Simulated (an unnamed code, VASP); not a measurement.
## Ni: VASP beside the unnamed code

The input INCAR:

```
  ALGO = Normal
  EDIFF = 1E-6
  ENCUT = 520
  GGA = PE
  ISIF = 2
  ISMEAR = -1
  LASPH = T
  LCHARG = T
  LELF = T
  LREAL = F
  LVHAR = T
  LWAVE = F
  NBANDS = 17
  NELM = 100
  PREC = Accurate
  SIGMA = 0.1
```

Contents of KPOINTS:

```
k-points
0
Gamma
  17 17 16
```

The input POSCAR:

```
Ni
1.0
   -2.8659937995      2.8663351326      1.1837256354
    2.8663351326     -2.8659937995      1.1837256354
    1.4922121277      1.4922121277     -1.1831004832
Ni
2
Direct
    0.0000238181      0.9999761819      0.0000000000
    0.7499761819      0.2500238181      0.5000000000
```

Input for the unnamed code:

```yaml
crystal:
  lattice:
    - [-2.8659937995, 2.8663351326, 1.1837256354]
    - [2.8663351326, -2.8659937995, 1.1837256354]
    - [1.4922121277, 1.4922121277, -1.1831004832]
  atoms:
    - { symbol: Ni, position: [2.38181e-05, 0.9999761819, 0.0] }
    - { symbol: Ni, position: [0.7499761819, 0.2500238181, 0.5] }
hamiltonian:
  xc: pbe
  pseudopotentials:
    kind: paw
    paw:
      Ni: "pseudopotentials/Ni.paw"
basis:
  ecutwfc: 420
  fft_grid_basis: typed
kpoints:
  mp_grid: { grid: [17, 17, 16], shift: [0, 0, 0] }
magnetization:
  spin_polarized: false
scf:
  occupations: { method: fermi_dirac, width: 0.1 }
  lower_state_search: "off"
output:
  stress: true
  write_density: true
  write_potential: true
  elf: true
  volumetric_format: npy
```

Alike in both runs: task single point; functional PBE; k mesh 17 × 17 × 16; occupations fermi-dirac, width 0.1 eV; no spin polarisation.

|  | VASP | unnamed code |
| --- | --- | --- |
| version | VASP 6.6.1 | unnamed code |
| potentials or method | VASP PAW PBE potentials, release 64 (Ni) | plane waves (420 eV) with PAW, scalar-relativistic |
| plane-wave cutoff (eV) | 520 | 420 |
| valence electrons in the cell | 20 | 36 |

VASP gave:

* pressure (GPa): 19.7
* traceless stress, the component that is largest in VASP (GPa): -0.40

Task: What did the unnamed code give for the same quantities?

Result: Pressure (GPa): 19.9; traceless stress, the component that is largest in VASP (GPa): -0.38.

VASP's potentials hold 20 valence electrons a cell and the unnamed code's 36, so a difference there can come from the potentials and not from the codes.

Run times:

- unnamed code: 56 s of wall time on 1 thread of an Intel Xeon Platinum 8259CL (Skylake/Cascade Lake), started by `dft run input.yaml --threads 1 --pin off --max-ram 3584MiB --backend cpu --events-out ev --progress --plain --runs-dir out`.

Each time is that of a single run on a shared host, so it is rough. A run may also have computed things that aren't shown. The unnamed code was a development build. These times show the scale of the cost.
